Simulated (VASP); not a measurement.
Wanted: the native input for a VASP 6.6.1 run.

```
Task                   : single point
Functional             : PBE
Potentials or basis    : VASP PAW PBE potentials, release 64 (Na_pv, Al, O)
Cutoff                 : 600 eV
k mesh                 : 3 × 3 × 2
Occupations            : gaussian, width 0.15 eV
Spin                   : no spin polarisation
Dipole correction      : no
Further INCAR settings : ALGO = Normal; EDIFF = 1e-06; NBANDS = 30
```

The structure of Na3AlO3 lies in POSCAR:

```
Na3AlO3
1.0
    4.4097283354     -0.0000000028      0.0000000000
   -2.2048641653      3.8189367637      0.0000000000
    0.0000000000      0.0000000000      7.7922674749
Na Al O
3 1 3
Direct
    0.3333333333      0.6666666667      0.3026812235
    0.6666666667      0.3333333333      0.3026812235
    0.0000000000      0.0000000000      0.9389415507
    0.0000000000      0.0000000000      0.5455094595
    0.5000000000      0.0000000000      0.5491413976
    0.0000000000      0.5000000000      0.5491413976
    0.5000000000      0.5000000000      0.5491413976
```

The cell was generated, and may not be a known phase.

One way to write it, as run:

INCAR

```
SYSTEM = Na3AlO3
PREC = Accurate
ENCUT = 600
EDIFF = 1E-6
ISMEAR = 0
SIGMA = 0.15
LREAL = .FALSE.
LASPH = .TRUE.
NELM = 120
ALGO = Normal
ISIF = 2
LWAVE = .FALSE.
LCHARG = .FALSE.
GGA = PE
NBANDS = 30
GGA_COMPAT = .FALSE.
```

KPOINTS

```
regular mesh
0
G
  3 3 2
  0 0 0
```

Potentials or basis: VASP PAW PBE potentials, release 64 (Na_pv, Al, O).

The run is started by

```sh
$ cat potpaw_PBE.64/Na_pv/POTCAR potpaw_PBE.64/Al/POTCAR potpaw_PBE.64/O/POTCAR > POTCAR
$ mpirun -np 1 vasp_std > vasp.out
```

Results of the run:

- Pressure: 0.0 GPa
- Largest force: 0.020 eV/Å
- Band gap on the k mesh: 0.04 eV

Caveat: the k points lie up to 0.55 Å⁻¹ apart; semilocal functionals underestimate gaps, and a narrow one can read as zero.

It took 29 s on 1 thread of Intel Xeon 8481C (shared host), peak memory 0.27 GiB.
